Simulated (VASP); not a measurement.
The system is Mg2PbN2.

```
Mg Pb N
1.0
     3.62686    0.00000    0.00000
    -1.81343    3.14096    0.00000
     0.00000    0.00000    6.56589
Mg Pb N
2 1 2
Direct
  0.66667 0.33333 0.13878
  0.33333 0.66667 0.86122
  0.00000 0.00000 0.50000
  0.66667 0.33333 0.79746
  0.33333 0.66667 0.20255
```

| Property | Result |
| --- | --- |
| Program | VASP 6.6.1 |
| Task | relaxation of volume and atoms at fixed shape |
| Functional | LDA |
| Potentials or basis | VASP PAW LDA potentials, release 64 (Mg_sv, Pb_d, N) |
| Cutoff | 840 eV |
| k mesh | 7 × 7 × 4 |
| Occupations | gaussian, width 0.05 eV |
| Spin | no spin polarisation |

At the start: pressure -6.4 GPa; volume 14.96 Å³/atom.

Problem. Where does the relaxation end?

Solution. Over 7 steps the energy falls by 19.9 meV/atom and the volume is 14.01 Å³/atom (-6.3 %); space group P-3m1 (No. 164, to 0.1 Å) before and after.

Step by step:
| step | energy change (eV) | largest force (eV/Å) | pressure (GPa) | volume (Å³) |
| --- | --- | --- | --- | --- |
| 1 | 0.0000 | 0.0043 | -6.37 | 74.80 |
| 2 | -0.0852 | 0.1614 | 2.69 | 68.54 |
| 3 | -0.0982 | 0.1200 | 0.00 | 70.12 |
| 4 | -0.0992 | 0.0676 | 0.00 | 70.09 |
| 5 | -0.0997 | 0.0170 | 0.01 | 70.05 |
| 6 | -0.0997 | 0.0177 | 0.01 | 70.05 |
| 7 | -0.0997 | 0.0057 | 0.00 | 70.06 |

Final structure:
```
CELL_PARAMETERS angstrom
3.54867 0.00000 0.00000
-1.77434 3.07324 0.00000
0.00000 0.00000 6.42434
ATOMIC_POSITIONS crystal
Mg 0.66667 0.33333 0.13882
Mg 0.33333 0.66667 0.86118
Pb 0.00000 0.00000 0.50000
N 0.66667 0.33333 0.79546
N 0.33333 0.66667 0.20454
```

Timing: the LDA cell relaxation behind this (5 atoms in its input) took 3.8 min (wall time) on one MPI rank of Intel Xeon 6975P-C (Granite Rapids). Command: `mpirun -np 1 vasp_std > vasp.out`. The host was shared with other jobs, which can slow a run.
